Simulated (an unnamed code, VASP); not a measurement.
## One calculation of Al, two programs

The input INCAR:

```
SYSTEM = Al
PREC = Accurate
ENCUT = 520
EDIFF = 1E-6
ISMEAR = -1
SIGMA = 0.1
LREAL = .FALSE.
LASPH = .TRUE.
NELM = 60
ALGO = Normal
ISIF = 2
LWAVE = .FALSE.
LCHARG = .TRUE.
LELF = .TRUE.
LVHAR = .TRUE.
NBANDS = 8
```

File KPOINTS:

```
Automatic mesh
0
G
  22 22 22
  0 0 0
```

File POSCAR:

```
Al
1.0
    0.0000000000      1.9916090303      1.9916090303
    1.9916090303      0.0000000000      1.9916090303
    1.9916090303      1.9916090303      0.0000000000
Al
1
Direct
    0.0000000000      0.0000000000      0.0000000000
```

Input for the unnamed code:

```yaml
crystal:
  lattice:
    - [0.0, 1.9916090303, 1.9916090303]
    - [1.9916090303, 0.0, 1.9916090303]
    - [1.9916090303, 1.9916090303, 0.0]
  atoms:
    - { symbol: Al, position: [0.0, 0.0, 0.0] }
hamiltonian:
  xc: lda
  pseudopotentials:
    kind: paw
    paw:
      Al: "pseudopotentials/Al.paw"
basis:
  ecutwfc: 420
  fft_grid_basis: typed
kpoints:
  mp_grid: { grid: [22, 22, 22], shift: [0, 0, 0] }
magnetization:
  spin_polarized: false
scf:
  occupations: { method: fermi_dirac, width: 0.1 }
  lower_state_search: "off"
output:
  stress: true
```

Alike in both runs: task single point; functional LDA; k mesh 22 × 22 × 22; occupations fermi-dirac, width 0.1 eV; no spin polarisation.

```csv
,VASP,unnamed code
version,VASP 6.6.1,unnamed code
potentials or method,"VASP PAW LDA potentials, release 64 (Al), cutoff 520 eV","plane waves (420 eV) with PAW, scalar-relativistic"
valence electrons in the cell,3,3
```

|  | VASP | unnamed code | unnamed code less VASP |
| --- | --- | --- | --- |
| pressure (GPa) | 0.1 | 0.1 | -0.08 |

LDA's correlation is that of Perdew and Zunger in VASP and of Perdew and Wang (1992) in the unnamed code.

How long it took:

|  | unnamed code | VASP |
| --- | --- | --- |
| wall time | 1.5 s | not given |
| run on | 2 threads | 1 core |
| processor | Arm Neoverse V1 | AMD EPYC 9R45 (Zen 5) |
| launch command | `dft run input.yaml --threads 2 --pin off --max-ram 5120MiB --backend cpu --events-out ev --progress --plain --runs-dir out` | `mpirun -np 1 vasp_std > vasp.out` |

Each time is that of a single run on a shared host, so it is rough. A run may also have computed things that aren't shown. The unnamed code was a development build.
